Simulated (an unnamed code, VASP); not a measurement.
One calculation of PtSe2, two programs

Contents of INCAR:

```
  PREC = Accurate
  ENCUT = 520
  EDIFF = 1E-6
  ISMEAR = 0
  SIGMA = 0.01
  LREAL = F
  LASPH = T
  NELM = 150
  ALGO = Normal
  ISIF = 2
  LWAVE = F
  LCHARG = T
  MAGMOM = 0 0 0 0 0 0 0 0 0
  LORBIT = 11
  LSORBIT = T
  GGA_COMPAT = F
  LORBMOM = T
  LMAXMIX = 4
  LDIPOL = T
  IDIPOL = 3
  DIPOL = 0.5 0.5 0.299
  GGA = PE
  LVHAR = T
  LVACPOTAV = T
  NBANDS = 35
```

The input KPOINTS:

```
Automatic mesh
0
Gamma
  12 12 1
```

POSCAR

```
PtSe2
1.0
    3.7027871645      0.0000000000      0.0000000000
   -1.8513935822      3.2067077492      0.0000000000
    0.0000000000      0.0000000000     30.0620632936
Pt Se
1 2
Direct
    0.0000000000      0.0000000000      0.2993806484
    0.3333333333      0.6666666667      0.3432359925
    0.6666666667      0.3333333333      0.2555253042
```

Input for the unnamed code:

```yaml
crystal:
  lattice:
    - [3.7027871645, 0.0, 0.0]
    - [-1.8513935822, 3.2067077492, 0.0]
    - [0.0, 0.0, 30.0620632936]
  atoms:
    - { symbol: Pt, position: [0.0, 0.0, 0.2993806484] }
    - { symbol: Se, position: [0.3333333333, 0.6666666667, 0.3432359925] }
    - { symbol: Se, position: [0.6666666667, 0.3333333333, 0.2555253042] }
  periodic: [true, true, false]
kpoints:
  mp_grid: { grid: [12, 12, 1] }
  band_path:
    path:
      - [0.0, 0.0, 0.0]
      - [0.5, 0.0, 0.0]
      - [0.3333333333, 0.3333333333, 0.0]
      - [-0.083333, 0.041667, 0.0]
      - [0.0, 0.229167, 0.0]
      - [0.2, 0.0, 0.0]
    npoints: 1
hamiltonian:
  xc: pbe
scf:
  occupations: { method: fixed }
  n_extra_bands: 8
magnetization:
  noncollinear: true
  spin_orbit: true
output:
  forces: true
  stress: true
  eigenvalues: true
```

Alike in both runs: task single point; functional PBE; k mesh 12 × 12 × 1; non-collinear spin, spin-orbit coupling.

```csv
,VASP,unnamed code
version,VASP 6.6.1,unnamed code
potentials or method,"VASP PAW PBE potentials, release 64 (Pt, Se)","plane waves, PAW"
plane-wave cutoff (eV),520,420
occupations,"gaussian, width 0.01 eV",fixed
valence electrons in the cell,22,50
```

VASP gave:

* rms of the force components (eV/Å): 0.097

Problem. Which values does the unnamed code return?

Solution. rms of the force components (eV/Å): 0.091.

Atom by atom the forces differ by 0.006 eV/Å (rms over components). VASP's potentials hold 22 valence electrons a cell and the unnamed code's 50, so a difference there can come from the potentials and not from the codes.

Cost of the runs:

- unnamed code: 15 s of wall time on 1 NVIDIA H100 GPU, with 2 threads of an AMD EPYC 7R13 (Zen 3).

Each run was timed once on a shared host, so it is rough. A time includes anything else that the run computed. The unnamed code was a development build.
